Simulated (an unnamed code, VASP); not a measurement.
# One calculation of PbS2, two programs

```
Pb S
1.0
     0.00000    3.36521    3.36521
     3.36521    0.00000    3.36521
     3.36521    3.36521    0.00000
Pb S
1 2
Direct
  0.00000 0.00000 0.00000
  0.25000 0.25000 0.25000
  0.75000 0.75000 0.75000
```

Alike in both runs: task single point; functional PBE-based screened hybrid with a share of 0.2 of exact exchange and HFSCREEN = 0.2078; k mesh 4 × 4 × 4; occupations fermi-dirac, width 0.02 eV; no spin polarisation.

```csv
,VASP,unnamed code
version,VASP 6.6.1,unnamed code
potentials or method,"VASP PAW PBE potentials, release 64 (Pb_d, S)",plane waves
plane-wave cutoff (eV),400,420
valence electrons in the cell,26,26
```

```csv
,VASP,unnamed code,unnamed code less VASP
pressure (GPa),-1.7,-1.6,+0.11
```

VASP's potentials were made for PBE, not for PBE-based screened hybrid. The unnamed code's warnings: filled band counts differ across k points, stress exchange threshold loose, stress scf threshold loose.

The k mesh is coarse, so the values compare programs but aren't converged. Spin-orbit coupling is off throughout.

How long it took:

- unnamed code: 6.8 s of wall time on 4 threads of an Arm Neoverse V2, started by `dft run input.yaml --threads 4 --pin off --max-ram 3686MiB --backend cpu --events-out ev --progress --plain --runs-dir out`.

Each time is that of a single run on a host shared with other jobs, which can slow it. A time includes anything else that the run computed. The unnamed code was a development build. These times show the scale of the cost.
